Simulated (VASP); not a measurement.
HfB2N4: single point with PBE

The system is HfB2N4.

```xyz
7
Lattice="2.9458 0.0000 0.0000 0.0000 4.3458 2.2846 0.0000 -4.3458 2.2846" Properties=species:S:1:pos:R:3 pbc="T T T"
Hf    0.0000    0.0000    1.5088
B     1.4729    2.8044    1.7081
B     1.4729   -2.8044    1.7081
N     0.0000   -0.7667    3.5070
N     0.0000    0.7667    3.5070
N     1.4729   -1.4931    0.9580
N     1.4729    1.4931    0.9580
```

The cell was generated, and may not be a known phase.

```
Program             : VASP 6.6.1
Task                : single point
Functional          : PBE
Potentials or basis : VASP PAW PBE potentials, release 64 (Hf_pv, B, N)
Cutoff              : 600 eV
k mesh              : 6 × 4 × 4
Occupations         : gaussian, width 0.1 eV
Spin                : no spin polarisation
```

The pressure is -1.3 GPa. The largest force is 0.122 eV/Å and the band gap on the k mesh is 1.17 eV (least direct gap 1.46 eV).

Forces in eV/Å, atoms in the order of the input:
```
Hf   0.000  0.000 -0.004
B    0.000  0.016 -0.010
B    0.000 -0.016 -0.010
N    0.000 -0.012 -0.042
N    0.000  0.012 -0.042
N    0.000  0.110  0.054
N    0.000 -0.110  0.054
```

Stress tensor (GPa, compression positive):
```
-1.19  0.00  0.00
 0.00 -1.29  0.00
 0.00  0.00 -1.48
```

Levels at points of the mesh, in eV from the valence-band top:
```csv
k point,band 14,band 15,band 16,band 17,band 18,band 19,band 20,band 21,band 22,band 23
"(0.00, 0.00, 0.00)",-2.46,-2.28,-1.65,-1.04,-0.87,1.17,4.58,5.09,5.41,5.81
"(0.50, 0.00, 0.00)",-3.84,-2.31,-2.23,-1.91,-0.95,2.18,5.10,5.60,7.13,8.04
"(0.00, 0.50, 0.00)",-3.19,-2.03,-1.76,-1.34,-0.04,1.42,3.17,5.02,5.29,5.87
"(0.50, 0.50, 0.00)",-3.58,-3.29,-2.62,-2.61,-0.62,2.21,4.92,5.92,6.35,7.08
"(0.00, 0.50, 0.50)",-3.37,-2.33,-0.52,-0.48,0.00,1.91,3.30,4.60,5.07,5.35
"(0.50, 0.50, 0.50)",-4.23,-3.20,-3.13,-3.10,-0.90,1.78,4.45,5.43,6.65,7.84
```

It took 46 s on 1 thread of Intel(R) Xeon(R) Processor (Emerald Rapids), with other jobs on the host, peak memory 0.22 GiB.

Caveat: spin-orbit coupling is left out, which moves the levels of the heavy elements. A k mesh can miss the band edges.
